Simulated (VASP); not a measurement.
Crystal: Mg3CdSe4.

```xyz
8
Lattice="5.9300 0.0000 0.0000 0.0000 5.9300 0.0000 0.0000 0.0000 5.9300" Properties=species:S:1:pos:R:3 pbc="T T T"
Mg    2.9650    0.0000    2.9650
Mg    2.9650    2.9650    0.0000
Mg    0.0000    2.9650    2.9650
Cd    0.0000    0.0000    0.0000
Se    4.4475    4.4475    1.4825
Se    1.4825    4.4475    4.4475
Se    4.4475    1.4825    4.4475
Se    1.4825    1.4825    1.4825
```

- Program: VASP 6.6.1
- Task: relaxation of cell and atoms
- Functional: PBE
- Potentials or basis: VASP PAW PBE potentials, release 64 (Mg, Cd, Se)
- Cutoff: 600 eV
- k mesh: 2 × 2 × 2
- Occupations: gaussian, width 0.15 eV
- Spin: no spin polarisation

At the start: pressure 3.3 GPa; volume 26.07 Å³/atom.

Q: How do energy, volume and symmetry change on relaxing?

A: Over 5 steps the energy falls by 25.2 meV/atom and the volume is 27.60 Å³/atom (+5.9 %); space group P-43m (No. 215, to 0.1 Å) before and after.

Step by step:
```tsv
step	energy change (eV)	largest force (eV/Å)	pressure (GPa)	volume (Å³)
1	0.0000	0.6788	3.33	208.53
2	-0.1790	0.2275	-0.72	225.29
3	-0.1818	0.2699	-0.32	223.29
4	-0.1954	0.1578	-0.15	222.22
5	-0.2019	0.0110	0.09	220.80
```

Final structure:
```yaml
crystal:
  lattice:
    - [6.04415, 0.00000, 0.00000]
    - [0.00000, 6.04415, 0.00000]
    - [0.00000, 0.00000, 6.04415]
  atoms:
    - { symbol: Mg, position: [0.50000, 0.00000, 0.50000] }
    - { symbol: Mg, position: [0.50000, 0.50000, 0.00000] }
    - { symbol: Mg, position: [0.00000, 0.50000, 0.50000] }
    - { symbol: Cd, position: [0.00000, 0.00000, 0.00000] }
    - { symbol: Se, position: [0.74406, 0.74406, 0.25594] }
    - { symbol: Se, position: [0.25594, 0.74406, 0.74406] }
    - { symbol: Se, position: [0.74406, 0.25594, 0.74406] }
    - { symbol: Se, position: [0.25594, 0.25594, 0.25594] }
```

Caveat: the k points lie up to 0.52 Å⁻¹ apart in the final cell.

Time and hardware: the PBE cell relaxation behind this (8 atoms in its input) took 3.6 min of wall time on one MPI rank of Intel Xeon 8481C. Command: `mpirun -np 1 vasp_std > vasp.out`. The host was shared, so the time is rough.
